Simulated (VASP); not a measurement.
Wanted: the native input for a VASP 6.6.1 run.

| Item | Value |
| --- | --- |
| Task | single point |
| Functional | PBE |
| Potentials or basis | VASP PAW PBE potentials, release 64 (Fe) |
| Cutoff | 600 eV |
| k mesh | 28 × 28 × 28 |
| Occupations | fermi-dirac, width 0.05 eV |
| Spin | collinear spin, ferromagnetic start |
| Starting moments | [2.44] μB |
| Dipole correction | no |
| Further INCAR settings | ALGO = Normal; EDIFF = 1e-06; NBANDS = 14 |

The structure of Fe lies in POSCAR:

```
Fe
1.0
   -1.4157242784      1.4157242784      1.4157242784
    1.4157242784     -1.4157242784      1.4157242784
    1.4157242784      1.4157242784     -1.4157242784
Fe
1
Direct
    0.0000000000      0.0000000000      0.0000000000
```

The input as run:

INCAR

```
ALGO     = Normal         # electronic algorithm
EDIFF    = 1E-6           # SCF threshold, eV
ENCUT    = 600            # plane-wave cutoff, eV
GGA      = PE             # functional
GGA_COMPAT= F            
ISIF     = 2              # what is computed and relaxed
ISMEAR   = -1             # smearing method
ISPIN    = 2              # spin polarisation
LASPH    = T              # aspherical terms in the spheres
LCHARG   = F              # write CHGCAR
LMAXMIX  = 4              # l up to which the mixer works
LORBIT   = 11             # projections on sites
LREAL    = F              # projectors in reciprocal space
LWAVE    = F              # write WAVECAR
MAGMOM   = 2.44           # initial moments
NBANDS   = 14             # bands
NELM     = 200            # most SCF steps
PREC     = Accurate       # precision mode
SIGMA    = 0.05           # smearing width, eV
```

KPOINTS

```
k-points
0
Gamma
  28 28 28
```

Potentials or basis: VASP PAW PBE potentials, release 64 (Fe).

Launch:

```bash
$ cat potpaw_PBE.64/Fe/POTCAR > POTCAR
$ mpirun -np 1 vasp_std > vasp.out
```

It gave:

- Pressure: -0.4 GPa
- Net moment: 2.19 μB per cell
- Site moments: Fe +2.18 μB
- Valence electrons inside the program's atomic spheres: Fe 7.27

Run time: 2.7 min on 1 thread of Oxide Virtual Turin-like Processor, with other jobs on the host, peak memory 0.25 GiB.
